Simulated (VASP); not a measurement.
# FeSi3 (P6_3/mmc) in VASP: further runs

Runs on FeSi3. Level: PBE. Tasks: single point, relaxation of cell and atoms.

Everything below comes from runs of VASP 6.6.1. Logs are shortened: lines on timing, memory, paths and dates and some standing lists are left out, and cuts for length are marked.

### 1 The cell of the first run

The structure is hexagonal, space group P6_3/mmc (No. 194). Conventional cell: a = 4.079 Å, b = 4.079 Å, c = 7.166 Å, α = 90.00°, β = 90.00°, γ = 120.00°. Fe (site symmetry -6m2) has 11 Si at 2.35 to 2.66 Å within 3.1 Å. Si (site symmetry -6m2) has 3 Fe at 2.35 Å and 6 Si at 2.66 Å within 3.1 Å. Si (site symmetry 3m) has 4 Fe at 2.35 to 2.66 Å and 7 Si at 2.46 to 2.66 Å within 3.1 Å.

### 2 Single point, PBE

INCAR reads:

```
ALGO = Normal ; EDIFF = 1E-6
ENCUT = 600 ; GGA = PE
GGA_COMPAT = False ; ISIF = 2
ISMEAR = 0 ; LASPH = True
LCHARG = False ; LREAL = False
LWAVE = False ; NBANDS = 30
NELM = 120 ; PREC = Accurate
SIGMA = 0.1
```

KPOINTS reads:

```
k-points
0
Gamma
  6 6 4
```

POSCAR reads:

```
FeSi3
1.0
    4.0789391082      0.0000000000      0.0000000000
   -2.0394695541      3.5324648882      0.0000000000
    0.0000000000      0.0000000000      7.1660653119
Fe Si
2 6
Direct
    0.3333333333      0.6666666667      0.2500000000
    0.6666666667      0.3333333333      0.7500000000
    0.0000000000      0.0000000000      0.2500000000
    0.0000000000      0.0000000000      0.7500000000
    0.3333333333      0.6666666667      0.5782955221
    0.6666666667      0.3333333333      0.0782955221
    0.3333333333      0.6666666667      0.9217044779
    0.6666666667      0.3333333333      0.4217044779
```

Potentials or basis: VASP PAW PBE potentials, release 64 (Fe, Si).

Started as:

```
cat potpaw_PBE.64/Fe/POTCAR potpaw_PBE.64/Si/POTCAR > POTCAR
mpirun -np 1 vasp_std > vasp.out
```

OUTCAR:

```text
EDIFF = 1E-6
   ENCUT = 600
   GGA = PE
   ISIF = 2
   ISMEAR = 0
   LASPH = True
   LREAL = False
   NELM = 120
   PREC = Accurate

 ion  position               nearest neighbor table
   1  0.333  0.667  0.250-   5 2.35   7 2.35   3 2.35   3 2.35   3 2.35   6 2.66   8 2.66   6 2.66
                             8 2.66   8 2.66   6 2.66
   2  0.667  0.333  0.750-   6 2.35   8 2.35   4 2.35   4 2.35   4 2.35   7 2.66   5 2.66   7 2.66
                             5 2.66   5 2.66   7 2.66
   3  0.000  0.000  0.250-   1 2.35   1 2.35   1 2.35   8 2.66   6 2.66   8 2.66   6 2.66   8 2.66
                             6 2.66
   4  0.000  0.000  0.750-   2 2.35   2 2.35   2 2.35   7 2.66   5 2.66   5 2.66   7 2.66   5 2.66
                             7 2.66
   5  0.333  0.667  0.578-   1 2.35   7 2.46   8 2.61   8 2.61   8 2.61   2 2.66   4 2.66   2 2.66
                             4 2.66   4 2.66   2 2.66
   6  0.667  0.333  0.078-   2 2.35   8 2.46   7 2.61   7 2.61   7 2.61   3 2.66   1 2.66   1 2.66
                             3 2.66   3 2.66   1 2.66
   7  0.333  0.667  0.922-   1 2.35   5 2.46   6 2.61   6 2.61   6 2.61   2 2.66   4 2.66   2 2.66
                             4 2.66   4 2.66   2 2.66
   8  0.667  0.333  0.422-   2 2.35   6 2.46   5 2.61   5 2.61   5 2.61   3 2.66   1 2.66   1 2.66
                             3 2.66   3 2.66   1 2.66

  LATTYP: Found a hexagonal cell.
 ALAT       =     4.0789391082
 C/A-ratio  =     1.7568453762

  Lattice vectors:

 A1 = (   4.0789391082,   0.0000000000,   0.0000000000)
 A2 = (  -2.0394695541,   3.5324648882,   0.0000000000)
 A3 = (   0.0000000000,   0.0000000000,   7.1660653119)

Analysis of symmetry for initial positions (statically):
=====================================================================
 Subroutine PRICEL returns:
 Original cell was already a primitive cell.

 Routine SETGRP: Setting up the symmetry group for a
 hexagonal supercell.

 Subroutine GETGRP returns: Found 24 space group operations
 (whereof 12 operations were pure point group operations)
 out of a pool of 24 trial point group operations.

The static configuration has the point symmetry D_3d.
 The point group associated with its full space group is D_6h.

Analysis of symmetry for dynamics (positions and initial velocities):
=====================================================================
 Subroutine PRICEL returns:
 Original cell was already a primitive cell.

 Routine SETGRP: Setting up the symmetry group for a
 hexagonal supercell.

 Subroutine GETGRP returns: Found 24 space group operations
 (whereof 12 operations were pure point group operations)
 out of a pool of 24 trial point group operations.

The dynamic configuration has the point symmetry D_3d.
 The point group associated with its full space group is D_6h.

 Subroutine INISYM returns: Found 24 space group operations
 (whereof 12 operations are pure point group operations),
 and found     1 'primitive' translations

----------------------------------------------------------------------------------------

                                     Primitive cell

  volume of cell :     103.2538

  direct lattice vectors                    reciprocal lattice vectors
     4.078939108  0.000000000  0.000000000     0.245161787  0.141544224  0.000000000
    -2.039469554  3.532464888  0.000000000     0.000000000  0.283088447  0.000000000
     0.000000000  0.000000000  7.166065312     0.000000000  0.000000000  0.139546593

  length of vectors
     4.078939108  4.078939108  7.166065312     0.283088447  0.283088447  0.139546593

  position of ions in fractional coordinates (direct lattice)
     0.333333333  0.666666667  0.250000000
     0.666666667  0.333333333  0.750000000
     0.000000000  0.000000000  0.250000000
     0.000000000  0.000000000  0.750000000
     0.333333333  0.666666667  0.578295522
     0.666666667  0.333333333  0.078295522
     0.333333333  0.666666667  0.921704478
     0.666666667  0.333333333  0.421704478

  ion indices of the primitive-cell ions
   primitive index   ion index
                 1           1
                 2           2
                 3           3
                 4           4
                 5           5
                 6           6
                 7           7
                 8           8

----------------------------------------------------------------------------------------

 KPOINTS: k-points

Automatic generation of k-mesh.
 Grid dimensions read from file:
 generate k-points for:    6    6    4

 Generating k-lattice:

  Cartesian coordinates                     Fractional coordinates (reciprocal lattice)
     0.040860298  0.023590704  0.000000000     0.166666667  0.000000000  0.000000000
     0.000000000  0.047181408  0.000000000     0.000000000  0.166666667  0.000000000
     0.000000000  0.000000000  0.034886648     0.000000000  0.000000000  0.250000000

  Length of vectors
     0.047181408  0.047181408  0.034886648

  Shift w.r.t. Gamma in fractional coordinates (k-lattice)
     0.000000000  0.000000000  0.000000000

 Subroutine IBZKPT returns following result:
 ===========================================

 Found     21 irreducible k-points:

 Following reciprocal coordinates:
            Coordinates               Weight
  0.000000  0.000000  0.000000      1.000000
  0.166667  0.000000  0.000000      6.000000
  0.333333 -0.000000  0.000000      6.000000
  0.500000  0.000000  0.000000      3.000000
  0.166667  0.166667  0.000000      6.000000
  0.333333  0.166667  0.000000     12.000000
[... 13 lines left out ...]
  0.333333  0.166667  0.500000     12.000000
  0.333333  0.333333  0.500000      2.000000
   k-points           NKPTS =     21   k-points in BZ     NKDIM =     21   number of bands    NBANDS=     30
   number of dos      NEDOS =    301   number of ions     NIONS =      8
   total plane-waves  NPLWV =  77760
   dimension x,y,z NGX =    36 NGY =   36 NGZ =   60
   dimension x,y,z NGXF=    72 NGYF=   72 NGZF=  120
   ions per type =               2   6
   NGX,Y,Z   is equivalent  to a cutoff of  14.67, 14.67, 13.92 a.u.
   NGXF,Y,Z  is equivalent  to a cutoff of  29.35, 29.35, 27.84 a.u.
 SYSTEM =  unknown system
   PREC   = accura    normal or accurate (medium, high low for compatibility)
   ISTART =      0    job   : 0-new  1-cont  2-samecut
   ICHARG =      2    charge: 1-file 2-atom 10-const
   ISPIN  =      1    spin polarized calculation?
   LNONCOLLINEAR =      F non collinear calculations
   LSORBIT =      F    spin-orbit coupling
   LASPH  =      T    aspherical Exc in radial PAW
   ENCUT  =  600.0 eV  44.10 Ry    6.64 a.u.   8.15  8.15 14.31*2*pi/ulx,y,z
   NELM   =    120;   NELMIN=  2; NELMDL= -5     # of ELM steps
   EDIFF  = 0.1E-05   stopping-criterion for ELM
   LREAL  =      F    real-space projection
   EDIFFG = 0.1E-04   stopping-criterion for IOM
   NSW    =      0    number of steps for IOM
   IBRION =     -1    ionic relax: 0-MD 1-quasi-New 2-CG
   NFREE  =      0    steps in history (QN), initial steepest desc. (CG)
   ISIF   =      2    stress and relaxation
   ISYM   =      2    0-nonsym 1-usesym 2-fastsym
   POTIM  = 0.5000    time-step for ionic-motion
   TEBEG  =    0.0;   TEEND  =   0.0 temperature during run
   PSTRESS=    0.0 pullay stress
   NELECT =      40.0000    total number of electrons
   NUPDOWN=      -1.0000    fix difference up-down
   EMIN   =  10.00;   EMAX   =-10.00  energy-range for DOS
   EFERMI =   0.00;   METHOD = LEGACY
   ISMEAR =     0;   SIGMA  =   0.10  broadening in eV -4-tet -1-fermi 0-gaus
   EFERMI_NEDOS =   21; number of points for ismear=-14 and -15
   IALGO  =     38    algorithm
   IMIX   =      4    mixing-type and parameters
     AMIX     =   0.40;   BMIX     =  1.00
     AMIX_MAG =   1.60;   BMIX_MAG =  1.00
  volume/ion in A,a.u.               =      12.91        87.10
  Fermi-wavevector in a.u.,A,eV,Ry     =   1.193419  2.255235 19.378077  1.424248
  Thomas-Fermi vector in A             =   2.329434
   LORBIT       =      0    0 simple, 1 ext, 2 COOP (PROOUT), +10 PAW based schemes
   GGA     = PE    functional components
   LHFCALC =     F    Hartree Fock is set to
   AEXX    =    0.0000 exact exchange contribution
   IVDW    =     0    specifies the selected vdW correction
   LEPSILON=     F    determine dielectric tensor
   LRPA    =     F    only Hartree local field effects (RPA)
 non-spin polarized calculation
 Gauss-broadening in eV      SIGMA  =   0.10
  energy-cutoff  :      600.00
  volume of cell :      103.25
 maximum number of plane-waves:      3479
 NGX is ok and might be reduce to    36
   NGX = 17   NGY = 17   NGZ = 29

 number of electron      39.9999992 magnetization

 Free energy of the ion-electron system (eV)
  ---------------------------------------------------
  ext. energy  EPLUGINS =         0.00000000
  ---------------------------------------------------
  free energy    TOTEN  =       -48.59694581 eV

  energy without entropy =      -48.57140947  energy(sigma->0) =      -48.58417764

 E-fermi :  10.1589     XC(G=0): -11.7948

 val. band max:       10.1337267527   @ k =   0.5000   0.0000   0.2500
 cond. band min:      10.1896957512   @ k =   0.3333   0.1667   0.2500
 fundamental gap:      0.0559689985
 Fermi energy:        10.1589128477

 k-point     1 :       0.0000    0.0000    0.0000
  band No.  band energies     occupation
      1      -4.1606      2.00000
      2      -1.7499      2.00000
      3      -1.0781      2.00000
      4       4.2311      2.00000
      5       5.2792      2.00000
      6       5.2792      2.00000
[... 22 lines left out ...]
     29      11.5514      0.00000
     30      12.2190      0.00000

 k-point     2 :       0.1667    0.0000    0.0000
  band No.  band energies     occupation
      1      -3.8410      2.00000
      2      -1.4531      2.00000
      3      -0.7908      2.00000
      4       3.3056      2.00000
      5       4.1833      2.00000
      6       4.6769      2.00000
[... 619 lines left out ...]
 k-point    21 :       0.3333    0.3333    0.5000
  band No.  band energies     occupation
      1      -0.6291      2.00000
      2      -0.6291      2.00000
      3       0.5768      2.00000
      4       0.5768      2.00000
      5       0.9140      2.00000
      6       0.9140      2.00000
[... 22 lines left out ...]
     29      15.2616      0.00000
     30      15.2616      0.00000

------------------------ aborting loop because EDIFF is reached ----------------------------------------

  FORCE on cell =-STRESS in cart. coord.  units (eV):
  Direction    XX          YY          ZZ          XY          YZ          ZX
  --------------------------------------------------------------------------------------
  -------------------------------------------------------------------------------------
  Total        0.0490753      0.0490753      0.0898198      0.0000000      0.0000000     -0.0000000
  in kB        0.7614967      0.7614967      1.3937247      0.0000000      0.0000000     -0.0000000
  external PRESSURE =       0.9722393 kB  Pullay stress =       0.0000000 kB

 VOLUME and BASIS-vectors are now :
 -----------------------------------------------------------------------------
  energy-cutoff  :      600.00
  volume of cell :      103.25
      direct lattice vectors                 reciprocal lattice vectors
     4.078939108  0.000000000  0.000000000     0.245161787  0.141544224  0.000000000
    -2.039469554  3.532464888  0.000000000     0.000000000  0.283088447  0.000000000
     0.000000000  0.000000000  7.166065312     0.000000000  0.000000000  0.139546593

 POSITION                                       TOTAL-FORCE (eV/Angst)
 -----------------------------------------------------------------------------------
     -0.00000      2.35498      1.79152        -0.000000     -0.000000      0.000000
      2.03947      1.17749      5.37455         0.000000      0.000000      0.000000
      0.00000      0.00000      1.79152         0.000000     -0.000000      0.000000
      0.00000      0.00000      5.37455         0.000000      0.000000      0.000000
     -0.00000      2.35498      4.14410        -0.000000      0.000000      0.004506
      2.03947      1.17749      0.56107        -0.000000      0.000000      0.004506
     -0.00000      2.35498      6.60499        -0.000000     -0.000000     -0.004506
      2.03947      1.17749      3.02196         0.000000     -0.000000     -0.004506
 -----------------------------------------------------------------------------------
    total drift:                                0.000000     -0.000000      0.000000

  FREE ENERGIE OF THE ION-ELECTRON SYSTEM (eV)
  ---------------------------------------------------
  free  energy   TOTEN  =       -48.5969458150 eV

  energy  without entropy=      -48.5714094697  energy(sigma->0) =      -48.58417764
```

Run time: 3.2 min. Hardware: 1 thread of Intel Xeon 8259CL, shared host; peak memory 0.29 GiB.

What came out:

- Free energy: -48.5969 eV
- Pressure: 0.1 GPa
- Largest force: 0.005 eV/Å
- Band gap on the k mesh: zero (bands 20 and 21 overlap by 1.68 eV)

Forces on the atoms (eV/Å):
```
Fe   0.000  0.000  0.000
Fe   0.000  0.000  0.000
Si   0.000  0.000  0.000
Si   0.000  0.000  0.000
Si   0.000  0.000  0.005
Si   0.000  0.000  0.005
Si   0.000  0.000 -0.005
Si   0.000  0.000 -0.005
```

Caveat: the run has no spin polarisation. Spin polarisation is off, so any magnetic state and its effect on volume and gap are missing.

### 3 Single point, PBE

INCAR reads:

```
  PREC = Accurate
  ENCUT = 600
  EDIFF = 1E-6
  ISMEAR = 0
  SIGMA = 0.1
  LREAL = F
  LASPH = T
  NELM = 120
  ALGO = Normal
  ISIF = 2
  LWAVE = F
  LCHARG = F
  GGA = PE
  NBANDS = 30
  GGA_COMPAT = F
```

KPOINTS reads:

```
Automatic mesh
0
Gamma
  12 12 6
```

POSCAR reads:

```
FeSi3
1.0
    4.0836154563      0.0000000000      0.0000000000
   -2.0418077282      3.5365147244      0.0000000000
    0.0000000000      0.0000000000      7.1552515140
Fe Si
2 6
Direct
    0.3333333333      0.6666666667      0.2500000000
    0.6666666667      0.3333333333      0.7500000000
    0.0000000000      0.0000000000      0.2500000000
    0.0000000000      0.0000000000      0.7500000000
    0.3333333333      0.6666666667      0.5786194232
    0.6666666667      0.3333333333      0.0786194232
    0.3333333333      0.6666666667      0.9213805768
    0.6666666667      0.3333333333      0.4213805768
```

Potentials or basis: VASP PAW PBE potentials, release 64 (Fe, Si).

Started as:

```
cat potpaw_PBE.64/Fe/POTCAR potpaw_PBE.64/Si/POTCAR > POTCAR
mpirun -np 1 vasp_std > vasp.out
```

Wall time 8.7 min (1 thread of Intel Xeon 8259CL, shared host); peak memory 0.41 GiB.

Results (log left out):

```
Free energy            : -48.6042 eV
Pressure               : 0.0 GPa
Largest force          : 0.004 eV/Å
Band gap on the k mesh : zero (bands 20 and 21 overlap by 1.88 eV)
```

Forces in eV/Å, atoms in the order of the input:
```
Fe   0.000  0.000  0.000
Fe   0.000  0.000  0.000
Si   0.000  0.000  0.000
Si   0.000  0.000  0.000
Si   0.000  0.000 -0.004
Si   0.000  0.000 -0.004
Si   0.000  0.000  0.004
Si   0.000  0.000  0.004
```

Stress tensor (GPa, compression positive):
```
-0.03  0.00  0.00
 0.00 -0.03  0.00
 0.00  0.00  0.06
```

Levels at points of the mesh, in eV from the Fermi level:
| k point | band 17 | band 18 | band 19 | band 20 | band 21 | band 22 | band 23 | band 24 |
| --- | --- | --- | --- | --- | --- | --- | --- | --- |
| (0.00, 0.00, 0.00) | -2.06 | -1.71 | -0.05 | 0.42 | 0.42 | 0.98 | 1.15 | 1.15 |
| (0.50, 0.00, 0.00) | -2.02 | -1.99 | -1.49 | 0.12 | 0.86 | 0.86 | 1.03 | 1.22 |
| (0.00, 0.00, 0.50) | -1.11 | -1.11 | -1.11 | -1.11 | 1.07 | 1.07 | 1.16 | 1.16 |
| (0.50, 0.00, 0.50) | -2.02 | -2.02 | -0.51 | -0.51 | 0.17 | 0.17 | 1.60 | 1.60 |

Caveat: the run has no spin polarisation.

(Part 1 of 2 ends here.)
